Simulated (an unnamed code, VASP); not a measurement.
# AlGa3N4: VASP beside the unnamed code

The input INCAR:

```
SYSTEM = AlGa3N4
PREC = Accurate
ENCUT = 1330
EDIFF = 1E-6
ISMEAR = 0
SIGMA = 0.05
LREAL = .FALSE.
LASPH = .TRUE.
NELM = 120
ALGO = Normal
ISIF = 2
LWAVE = .FALSE.
LCHARG = .FALSE.
GGA = CA
NBANDS = 41
GGA_COMPAT = .FALSE.
```

File KPOINTS:

```
regular mesh
0
G
  6 6 6
  0 0 0
```

Contents of POSCAR:

```
AlGa3N4
1.0
    4.4357832787     -0.1970498351     -0.1970498351
   -0.1970498351      4.4357832787     -0.1970498351
   -0.1970498351     -0.1970498351      4.4357832787
Al Ga N
1 3 4
Direct
    0.0000000000      0.0000000000      0.0000000000
    0.5000000000      0.5000000000      0.0000000000
    0.5000000000      0.0000000000      0.5000000000
    0.0000000000      0.5000000000      0.5000000000
    0.7548078379      0.7548078379      0.2451921621
    0.7548078379      0.2451921621      0.7548078379
    0.2451921621      0.7548078379      0.7548078379
    0.2451921621      0.2451921621      0.2451921621
```

Input for the unnamed code:

```yaml
crystal:
  lattice:
    - [4.4357832787, -0.1970498351, -0.1970498351]
    - [-0.1970498351, 4.4357832787, -0.1970498351]
    - [-0.1970498351, -0.1970498351, 4.4357832787]
  atoms:
    - { symbol: Al, position: [0.0, 0.0, 0.0] }
    - { symbol: Ga, position: [0.5, 0.5, 0.0] }
    - { symbol: Ga, position: [0.5, 0.0, 0.5] }
    - { symbol: Ga, position: [0.0, 0.5, 0.5] }
    - { symbol: "N", position: [0.7548078379, 0.7548078379, 0.2451921621] }
    - { symbol: "N", position: [0.7548078379, 0.2451921621, 0.7548078379] }
    - { symbol: "N", position: [0.2451921621, 0.7548078379, 0.7548078379] }
    - { symbol: "N", position: [0.2451921621, 0.2451921621, 0.2451921621] }
basis:
  ecutwfc: 520.0
kpoints:
  mp_grid: { grid: [6, 6, 6] }
hamiltonian:
  xc: lda
  pseudopotentials: { kind: paw, paw: { folder: soft_1 } }
scf:
  occupations: { method: gaussian, width: 0.05 }
output:
  forces: true
  stress: true
  eigenvalues: true
```

Alike in both runs: task single point; functional LDA; k mesh 6 × 6 × 6; occupations gaussian, width 0.05 eV; no spin polarisation.

```csv
,VASP,unnamed code
version,VASP 6.6.1,unnamed code
potentials or method,"VASP PAW LDA potentials, release 64 (Al, Ga_d, N_h)","scalar-relativistic, plane waves, PAW"
plane-wave cutoff (eV),1330,520
valence electrons in the cell,62,62
```

```tsv
	VASP	unnamed code	unnamed code less VASP
gap on the k mesh at the Fermi level (eV)	1.98	1.98	0.000
least direct gap on the mesh (eV)	1.98	1.98	0.000
pressure (GPa)	6.9	6.0	-0.90
traceless stress, the component that is largest in VASP (GPa)	22.29	22.05	-0.238
rms of the force components (eV/Å)	1.492	1.460	-0.0320
```

The unnamed code warns that its potentials were made for another functional, while VASP's fit it. LDA's correlation is that of Perdew and Zunger in VASP and of Perdew and Wang (1992) in the unnamed code. Atom by atom the forces differ by 0.033 eV/Å (rms over components).

Run times:

|  | VASP | unnamed code |
| --- | --- | --- |
| wall time | not given | 7.1 s |
| run on | 1 core | 2 threads |
| processor | AMD EPYC 7R13 (Zen 3) | Arm Neoverse V2 |
| launch command | `mpirun -np 1 vasp_std > vasp.out` | `dft run input.yaml --threads 2 --pin off --max-ram 4096MiB --backend cpu --events-out ev --progress --plain --runs-dir out` |

Each time is that of a single run on a host shared with other jobs, which can slow it. A time includes anything else that the run computed. The unnamed code was a development build. These times show the scale of the cost.
